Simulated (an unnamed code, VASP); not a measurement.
**One calculation of Zn, two programs**

```
Zn
1.0
     2.66480    0.00000    0.00000
    -1.33240    2.30778    0.00000
     0.00000    0.00000    4.94670
Zn
2
Direct
  0.30083 0.60167 0.25000
  0.66667 0.33333 0.75000
```

Alike in both runs: task single point; functional PBEsol; k mesh 24 × 24 × 10; occupations gaussian, width 0.15 eV; no spin polarisation.

```csv
,VASP,unnamed code
version,VASP 6.6.1,unnamed code
potentials or method,"VASP PAW PBE potentials, release 64 (Zn)","scalar-relativistic, plane waves, PAW"
plane-wave cutoff (eV),500,420
valence electrons in the cell,24,24
```

VASP gave:

```
gap on the k mesh at the Fermi level (eV)                     : none
pressure (GPa)                                                : -4.9
traceless stress, the component that is largest in VASP (GPa) : 1.94
rms of the force components (eV/Å)                            : 0.036
```

**Question.** Which values does the unnamed code return?

**Answer.** gap on the k mesh at the Fermi level (eV): none; pressure (GPa): -5.3; traceless stress, the component that is largest in VASP (GPa): 2.08; rms of the force components (eV/Å): 0.035.

VASP's potentials were made for PBE, not for PBEsol. Atom by atom the forces differ by 0.001 eV/Å (rms over components). A gap of «none» marks a metal or a gap that the smearing closes. With one functional, cell and mesh, what is left measures potentials, basis and numerics.

Time and hardware:

|  | VASP | unnamed code |
| --- | --- | --- |
| wall time | not given | 18 s |
| run on | 1 core | 1 thread |
| processor | virtual AMD Turin | Arm Neoverse V2 |
| launch command | `mpirun -np 1 vasp_std > vasp.out` | `dft run input.yaml --threads 1 --pin off --max-ram 2560MiB --backend cpu --events-out ev --progress --plain --runs-dir out` |

Each run was timed once on a shared host, so it is rough. A time includes anything else that the run computed. The unnamed code was a development build.
